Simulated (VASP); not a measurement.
# Ti3Al2 in VASP: single point with PBE

Aim: the single point of Ti3Al2 with PBE.

All numbers are computed with VASP 6.6.1; they aren't measurements. Logs are shortened: lines on timing, memory, paths and dates and some standing lists are left out, and cuts for length are marked.

**1. The cell of the first run**

The typed cell holds 10 atoms: a = 4.187 Å, b = 4.187 Å, c = 10.917 Å, α = 101.04°, β = 101.04°, γ = 90.21°.

**2. Single point, PBE**

INCAR

```
PREC     = Accurate       # precision mode
ENCUT    = 520            # plane-wave cutoff, eV
EDIFF    = 1E-6           # SCF threshold, eV
ISMEAR   = 0              # smearing method
SIGMA    = 0.1            # smearing width, eV
LREAL    = False          # projectors in reciprocal space
LASPH    = True           # aspherical terms in the spheres
NELM     = 100            # most SCF steps
ALGO     = Fast           # electronic algorithm
ISIF     = 2              # what is computed and relaxed
LWAVE    = False          # write WAVECAR
LCHARG   = False          # write CHGCAR
GGA      = PE             # functional
NBANDS   = 53             # bands
```

KPOINTS

```
Automatic mesh
0
Gamma
  4 4 2
```

POSCAR

```
Ti3Al2
1.0
    4.1841066470      0.1594936327     -0.0536819741
   -0.1766647927      4.1802589625     -0.1695859823
   -1.8895455429     -1.7438035478     10.6098004733
Ti Al
6 4
Direct
    0.3552214461      0.1050553723      0.5603980493
    0.6073322256     -0.1429165637      0.0641373900
    0.9459802045      0.1955280770      0.7417283955
    0.1955792778     -0.0539524439      0.2417297874
    0.8570642212      0.6073185046      0.5641482522
    0.1051110195      0.3552599517      0.0604072919
    0.4434156310      0.6932070988      0.7368466798
    0.6932469390      0.4434745964      0.2368417623
    0.7734667518      1.0235698863      0.3968778996
    1.0235822836      0.7734555208      0.8968844918
```

Potentials or basis: VASP PAW PBE potentials, release 64 (Ti_sv, Al).

Command:

```sh
cat potpaw_PBE.64/Ti_sv/POTCAR potpaw_PBE.64/Al/POTCAR > POTCAR
mpirun -np 1 vasp_std > vasp.out
```

OUTCAR:

```text
PREC = Accurate
   ENCUT = 520
   EDIFF = 1E-6
   ISMEAR = 0
   LREAL = False
   LASPH = True
   NELM = 100
   ISIF = 2
   GGA = PE

 ion  position               nearest neighbor table
   1  0.355  0.105  0.560-   9 2.71   9 2.71   7 2.80   7 2.80   3 2.83   3 2.83
   2  0.607  0.857  0.064-  10 2.73  10 2.73   8 2.77   8 2.77   4 2.80   4 2.81
   3  0.946  0.196  0.742-  10 2.65  10 2.65   5 2.80   5 2.81   1 2.83   1 2.83   7 2.96   7 2.96
                             7 2.97   7 2.97
   4  0.196  0.946  0.242-   9 2.65   9 2.65   2 2.80   2 2.81   6 2.83   6 2.83   8 2.96   8 2.96
                             8 2.97   8 2.97
   5  0.857  0.607  0.564-   9 2.73   9 2.73   7 2.77   7 2.77   3 2.80   3 2.81
   6  0.105  0.355  0.060-  10 2.71  10 2.71   8 2.80   8 2.80   4 2.83   4 2.83
   7  0.443  0.693  0.737-  10 2.69  10 2.69   5 2.77   5 2.77   1 2.80   1 2.80   3 2.96   3 2.96
                             3 2.97   3 2.97
   8  0.693  0.443  0.237-   9 2.69   9 2.69   2 2.77   2 2.77   6 2.80   6 2.80   4 2.96   4 2.96
                             4 2.97   4 2.97
   9  0.773  0.024  0.397-   4 2.65   4 2.65   8 2.69   8 2.69   1 2.71   1 2.71   5 2.73   5 2.73

  10  0.024  0.773  0.897-   3 2.65   3 2.65   7 2.69   7 2.69   6 2.71   6 2.71   2 2.73   2 2.73

  LATTYP: Found a base centered monoclinic cell.
 ALAT       =    31.6434416507
 B/A-ratio  =     0.1874842915
 C/A-ratio  =     0.4346176818
 COS(beta)  =    -0.9897623375

  Lattice vectors:

 A1 = (  10.0810940442,   6.2430497757, -10.8867504038)
 A2 = (   5.7203226045,  10.2638151055, -11.0026544120)
 A3 = (  -5.8969873972,  -6.0835561430,  10.8330684297)

Analysis of symmetry for initial positions (statically):
=====================================================================
 Subroutine PRICEL returns:
 Original cell was already a primitive cell.

 Routine SETGRP: Setting up the symmetry group for a
 base centered monoclinic supercell.

 Subroutine GETGRP returns: Found  1 space group operations
 (whereof  1 operations were pure point group operations)
 out of a pool of  4 trial point group operations.

The static configuration has the point symmetry C_1 .

Analysis of symmetry for dynamics (positions and initial velocities):
=====================================================================
 Subroutine PRICEL returns:
 Original cell was already a primitive cell.

 Routine SETGRP: Setting up the symmetry group for a
 base centered monoclinic supercell.

 Subroutine GETGRP returns: Found  1 space group operations
 (whereof  1 operations were pure point group operations)
 out of a pool of  4 trial point group operations.

The dynamic configuration has the point symmetry C_1 .

 Subroutine INISYM returns: Found  1 space group operations
 (whereof  1 operations are pure point group operations),
 and found     1 'primitive' translations

----------------------------------------------------------------------------------------

                                     Primitive cell

  volume of cell :     184.2445

  direct lattice vectors                    reciprocal lattice vectors
     4.184106647  0.159493633 -0.053681974     0.239117041  0.011912536  0.044543313
    -0.176664793  4.180258962 -0.169585982    -0.008676434  0.240393135  0.037965265
    -1.889545543 -1.743803548 10.609800473     0.001071167  0.003902693  0.095084686

  length of vectors
     4.187489511  4.187425802 10.916918029     0.243522020  0.243527208  0.095170773

  position of ions in fractional coordinates (direct lattice)
     0.355221446  0.105055372  0.560398049
     0.607332226  0.857083436  0.064137390
     0.945980205  0.195528077  0.741728395
     0.195579278  0.946047556  0.241729787
     0.857064221  0.607318505  0.564148252
     0.105111020  0.355259952  0.060407292
     0.443415631  0.693207099  0.736846680
     0.693246939  0.443474596  0.236841762
     0.773466752  0.023569886  0.396877900
     0.023582284  0.773455521  0.896884492

  ion indices of the primitive-cell ions
   primitive index   ion index
                 1           1
                 2           2
                 3           3
                 4           4
                 5           5
                 6           6
                 7           7
                 8           8
                 9           9
                10          10

----------------------------------------------------------------------------------------

 KPOINTS: Automatic mesh

Automatic generation of k-mesh.
 Grid dimensions read from file:
 generate k-points for:    4    4    2

 Generating k-lattice:

  Cartesian coordinates                     Fractional coordinates (reciprocal lattice)
     0.059779260  0.002978134  0.011135828     0.250000000 -0.000000000  0.000000000
    -0.002169108  0.060098284  0.009491316     0.000000000  0.250000000  0.000000000
     0.000535584  0.001951347  0.047542343    -0.000000000 -0.000000000  0.500000000

  Length of vectors
     0.060880505  0.060881802  0.047585386

  Shift w.r.t. Gamma in fractional coordinates (k-lattice)
     0.000000000  0.000000000  0.000000000

 Subroutine IBZKPT returns following result:
 ===========================================

 Found     20 irreducible k-points:

 Following reciprocal coordinates:
            Coordinates               Weight
  0.000000  0.000000  0.000000      1.000000
  0.250000 -0.000000  0.000000      2.000000
 -0.000000 -0.250000  0.000000      2.000000
  0.500000 -0.000000  0.000000      1.000000
  0.000000  0.500000 -0.000000      1.000000
  0.250000  0.250000  0.000000      2.000000
[... 12 lines left out ...]
 -0.250000  0.250000  0.500000      2.000000
  0.500000  0.500000  0.500000      1.000000
   k-points           NKPTS =     20   k-points in BZ     NKDIM =     20   number of bands    NBANDS=     53
   number of dos      NEDOS =    301   number of ions     NIONS =     10
   total plane-waves  NPLWV =  86016
   dimension x,y,z NGX =    32 NGY =   32 NGZ =   84
   dimension x,y,z NGXF=    64 NGYF=   64 NGZF=  168
   ions per type =               6   4
   NGX,Y,Z   is equivalent  to a cutoff of  12.70, 12.70, 12.79 a.u.
   NGXF,Y,Z  is equivalent  to a cutoff of  25.41, 25.41, 25.58 a.u.
 SYSTEM =  unknown system
   PREC   = accura    normal or accurate (medium, high low for compatibility)
   ISTART =      0    job   : 0-new  1-cont  2-samecut
   ICHARG =      2    charge: 1-file 2-atom 10-const
   ISPIN  =      1    spin polarized calculation?
   LNONCOLLINEAR =      F non collinear calculations
   LSORBIT =      F    spin-orbit coupling
   LASPH  =      T    aspherical Exc in radial PAW
   ENCUT  =  520.0 eV  38.22 Ry    6.18 a.u.   7.79  7.79 20.30*2*pi/ulx,y,z
   NELM   =    100;   NELMIN=  2; NELMDL= -5     # of ELM steps
   EDIFF  = 0.1E-05   stopping-criterion for ELM
   LREAL  =      F    real-space projection
   EDIFFG = 0.1E-04   stopping-criterion for IOM
   NSW    =      0    number of steps for IOM
   IBRION =     -1    ionic relax: 0-MD 1-quasi-New 2-CG
   NFREE  =      0    steps in history (QN), initial steepest desc. (CG)
   ISIF   =      2    stress and relaxation
   ISYM   =      2    0-nonsym 1-usesym 2-fastsym
   POTIM  = 0.5000    time-step for ionic-motion
   TEBEG  =    0.0;   TEEND  =   0.0 temperature during run
   PSTRESS=    0.0 pullay stress
   NELECT =      84.0000    total number of electrons
   NUPDOWN=      -1.0000    fix difference up-down
   EMIN   =  10.00;   EMAX   =-10.00  energy-range for DOS
   EFERMI =   0.00;   METHOD = LEGACY
   ISMEAR =     0;   SIGMA  =   0.10  broadening in eV -4-tet -1-fermi 0-gaus
   EFERMI_NEDOS =   21; number of points for ismear=-14 and -15
   IALGO  =     68    algorithm
   IMIX   =      4    mixing-type and parameters
     AMIX     =   0.40;   BMIX     =  1.00
     AMIX_MAG =   1.60;   BMIX_MAG =  1.00
  volume/ion in A,a.u.               =      18.42       124.33
  Fermi-wavevector in a.u.,A,eV,Ry     =   1.259998  2.381051 21.600534  1.587594
  Thomas-Fermi vector in A             =   2.393530
   LORBIT       =      0    0 simple, 1 ext, 2 COOP (PROOUT), +10 PAW based schemes
   GGA     = PE    functional components
   LHFCALC =     F    Hartree Fock is set to
   AEXX    =    0.0000 exact exchange contribution
   IVDW    =     0    specifies the selected vdW correction
   LEPSILON=     F    determine dielectric tensor
   LRPA    =     F    only Hartree local field effects (RPA)
 non-spin polarized calculation
 RMM-DIIS sequential band-by-band and
 Gauss-broadening in eV      SIGMA  =   0.10
  energy-cutoff  :      520.00
  volume of cell :      184.24
 maximum number of plane-waves:      4976
   NGX = 15   NGY = 15   NGZ = 41

 number of electron      83.9999996 magnetization

 Free energy of the ion-electron system (eV)
  ---------------------------------------------------
  ext. energy  EPLUGINS =         0.00000000
  ---------------------------------------------------
  free energy    TOTEN  =       -61.82834885 eV

  energy without entropy =      -61.76401439  energy(sigma->0) =      -61.79618162

 E-fermi :   6.9294     XC(G=0): -10.5391

 val. band max:        6.9170424354   @ k =   0.2500   0.2500   0.0000
 cond. band min:       6.9492901234   @ k =   0.5000   0.5000   0.5000
 fundamental gap:      0.0322476880
 Fermi energy:         6.9294392446

 k-point     1 :       0.0000    0.0000    0.0000
  band No.  band energies     occupation
      1     -49.8160      2.00000
      2     -49.8143      2.00000
      3     -49.7300      2.00000
      4     -49.7290      2.00000
      5     -49.6605      2.00000
      6     -49.6598      2.00000
[... 45 lines left out ...]
     52       8.6026      0.00000
     53       9.3274      0.00000

 k-point     2 :       0.2500   -0.0000    0.0000
  band No.  band energies     occupation
      1     -49.8100      2.00000
      2     -49.8065      2.00000
      3     -49.7332      2.00000
      4     -49.7274      2.00000
      5     -49.6673      2.00000
      6     -49.6646      2.00000
[... 45 lines left out ...]
     52       8.8299      0.00000
     53       8.8809      0.00000

 k-point     3 :      -0.0000   -0.2500    0.0000
  band No.  band energies     occupation
      1     -49.8100      2.00000
      2     -49.8066      2.00000
      3     -49.7331      2.00000
      4     -49.7276      2.00000
      5     -49.6672      2.00000
      6     -49.6647      2.00000
[... 45 lines left out ...]
     52       8.8286      0.00000
     53       8.9457      0.00000
[... 841 lines left out ...]
 k-point    19 :      -0.2500    0.2500    0.5000
  band No.  band energies     occupation
      1     -49.8025      2.00000
      2     -49.8024      2.00000
      3     -49.7323      2.00000
      4     -49.7321      2.00000
      5     -49.6697      2.00000
      6     -49.6695      2.00000
[... 45 lines left out ...]
     52       8.6507      0.00000
     53       8.9208      0.00000

 k-point    20 :       0.5000    0.5000    0.5000
  band No.  band energies     occupation
      1     -49.7901      2.00000
      2     -49.7900      2.00000
      3     -49.7384      2.00000
      4     -49.7382      2.00000
      5     -49.6752      2.00000
      6     -49.6750      2.00000
[... 45 lines left out ...]
     52       8.4663      0.00000
     53       8.6064      0.00000

------------------------ aborting loop because EDIFF is reached ----------------------------------------

  FORCE on cell =-STRESS in cart. coord.  units (eV):
  Direction    XX          YY          ZZ          XY          YZ          ZX
  --------------------------------------------------------------------------------------
  -------------------------------------------------------------------------------------
  Total       -0.0074219     -0.0027166      0.1652182      0.0058616      0.0147526      0.0097342
  in kB       -0.0645400     -0.0236237      1.4367261      0.0509718      0.1282874      0.0846476
  external PRESSURE =       0.4495208 kB  Pullay stress =       0.0000000 kB

 VOLUME and BASIS-vectors are now :
 -----------------------------------------------------------------------------
  energy-cutoff  :      520.00
  volume of cell :      184.24
      direct lattice vectors                 reciprocal lattice vectors
     4.184106647  0.159493633 -0.053681974     0.239117041  0.011912536  0.044543313
    -0.176664793  4.180258962 -0.169585982    -0.008676434  0.240393135  0.037965265
    -1.889545543 -1.743803548 10.609800473     0.001071167  0.003902693  0.095084686

 POSITION                                       TOTAL-FORCE (eV/Angst)
 -----------------------------------------------------------------------------------
      0.40883     -0.48141      5.90883        -0.003293      0.000933      0.014935
      2.26854      3.56785      0.50253         0.000372      0.002330     -0.004163
      2.52201     -0.32519      7.78565        -0.000668      0.000594     -0.012428
      0.19443      3.56439      2.39377        -0.000024     -0.001276     -0.012853
      2.41277      1.69168      5.83650         0.001995     -0.000183     -0.004939
      0.26289      1.39650      0.57502         0.000509     -0.003441      0.013990
      0.34053      1.68359      7.67643        -0.000344     -0.000226      0.000532
      2.37475      1.55140      2.40042        -0.000246     -0.001578      0.000492
      2.48218     -0.47019      4.16528         0.001101      0.001528      0.002463
     -1.73268      1.67302      9.38333         0.000598      0.001321      0.001970
 -----------------------------------------------------------------------------------
    total drift:                                0.000762      0.000773     -0.000624

  FREE ENERGIE OF THE ION-ELECTRON SYSTEM (eV)
  ---------------------------------------------------
  free  energy   TOTEN  =       -61.8283488453 eV

  energy  without entropy=      -61.7640143918  energy(sigma->0) =      -61.79618162
```

It took 22 min on 1 thread of Intel Xeon 8259CL, shared host; peak memory 0.36 GiB.

What came out:

* Free energy: -61.8283 eV
* Pressure: 0.0 GPa
* Largest force: 0.015 eV/Å
* Band gap on the k mesh: zero (bands 42 and 43 overlap by 0.15 eV)

Forces in eV/Å, atoms in the order of the input:
```
Ti  -0.003  0.001  0.015
Ti   0.000  0.002 -0.004
Ti  -0.001  0.001 -0.012
Ti   0.000 -0.001 -0.013
Ti   0.002  0.000 -0.005
Ti   0.001 -0.003  0.014
Al   0.000  0.000  0.001
Al   0.000 -0.002  0.000
Al   0.001  0.002  0.002
Al   0.001  0.001  0.002
```

Levels at points of the mesh, in eV from the Fermi level:
```tsv
k point	band 38	band 39	band 40	band 41	band 42	band 43	band 44	band 45	band 46	band 47
(0.00, 0.00, 0.00)	-0.93	-0.89	-0.79	-0.34	-0.34	0.18	0.19	1.08	1.12	1.24
(0.50, 0.00, 0.00)	-0.41	-0.28	-0.07	0.02	0.11	0.11	0.43	0.63	0.73	0.84
(0.00, 0.50, 0.00)	-0.41	-0.28	-0.07	0.02	0.11	0.11	0.43	0.63	0.73	0.84
(0.50, 0.50, 0.00)	-1.06	-0.76	-0.76	0.02	0.02	0.34	0.34	0.61	0.61	0.87
(0.00, 0.00, 0.50)	-0.98	-0.84	-0.84	-0.18	-0.18	0.05	0.05	1.11	1.11	1.18
(0.50, 0.00, 0.50)	-0.41	-0.28	-0.07	0.02	0.11	0.11	0.43	0.63	0.73	0.84
(0.00, 0.50, 0.50)	-0.41	-0.28	-0.07	0.02	0.11	0.11	0.43	0.63	0.73	0.84
(0.50, 0.50, 0.50)	-1.05	-0.76	-0.76	0.02	0.02	0.34	0.34	0.61	0.61	0.87
```

Caveat: the k points lie up to 0.38 Å⁻¹ apart.
